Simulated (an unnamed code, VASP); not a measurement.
YN in VASP and in the unnamed code

INCAR

```
ALGO = Normal ; EDIFF = 1E-6
ENCUT = 600 ; GGA = PE
GGA_COMPAT = F ; ISIF = 2
ISMEAR = -1 ; LASPH = T
LCHARG = T ; LELF = T
LREAL = F ; LVHAR = T
LWAVE = F ; NBANDS = 15
NELM = 120 ; PREC = Accurate
SIGMA = 0.05
```

File KPOINTS:

```
k-points
0
Gamma
  16 16 16
```

The input POSCAR:

```
YN
1.0
    0.0000000000      2.1147446945      2.1147446945
    2.1147446945      0.0000000000      2.1147446945
    2.1147446945      2.1147446945      0.0000000000
Y N
1 1
Direct
    0.0000000000      0.0000000000      0.0000000000
    0.5000000000      0.5000000000      0.5000000000
```

Input for the unnamed code:

```yaml
crystal:
  lattice:
    - [0.0, 2.1147446945, 2.1147446945]
    - [2.1147446945, 0.0, 2.1147446945]
    - [2.1147446945, 2.1147446945, 0.0]
  atoms:
    - { symbol: "Y", position: [0.0, 0.0, 0.0] }
    - { symbol: "N", position: [0.5, 0.5, 0.5] }
kpoints:
  mp_grid: { grid: [16, 16, 16] }
scf:
  occupations: { method: fermi_dirac, width: 0.05 }
hamiltonian:
  xc: pbe
  pseudopotentials: { kind: paw }
output:
  forces: true
  stress: true
  eigenvalues: true
  write_density: true
  write_potential: true
  elf: true
  volumetric_format: npy
```

Change from the starting cell: volume scaled by 0.641, to set the pressure.

Alike in both runs: task single point; functional PBE; k mesh 16 × 16 × 16; occupations fermi-dirac, width 0.05 eV; no spin polarisation.

|  | VASP | unnamed code |
| --- | --- | --- |
| version | VASP 6.6.1 | unnamed code |
| potentials or method | VASP PAW PBE potentials, release 64 (Y_sv, N) | PAW with the unnamed code's default frozen-core files, scalar-relativistic |
| plane-wave cutoff (eV) | 600 | 420 |
| valence electrons in the cell | 16 | 16 |

|  | VASP | unnamed code | unnamed code less VASP |
| --- | --- | --- | --- |
| pressure (GPa) | 173.7 | 174.8 | +1.12 |

Both programs put the cell under a high pressure, so it lies far from rest at this level. With one functional, cell and mesh, what is left measures potentials, basis and numerics.

Noted on VASP's run: the cell as given lies far from equilibrium.

How long it took:

- unnamed code: 2.7 s of wall time on 1 thread of an Arm Neoverse V2, started by `dft run input.yaml --threads 1 --pin off --max-ram 3584MiB --backend cpu --events-out ev --progress --plain --runs-dir out`.

Each run was timed once on a host shared with other jobs, which can slow it. A time includes anything else that the run computed. The unnamed code was a development build.
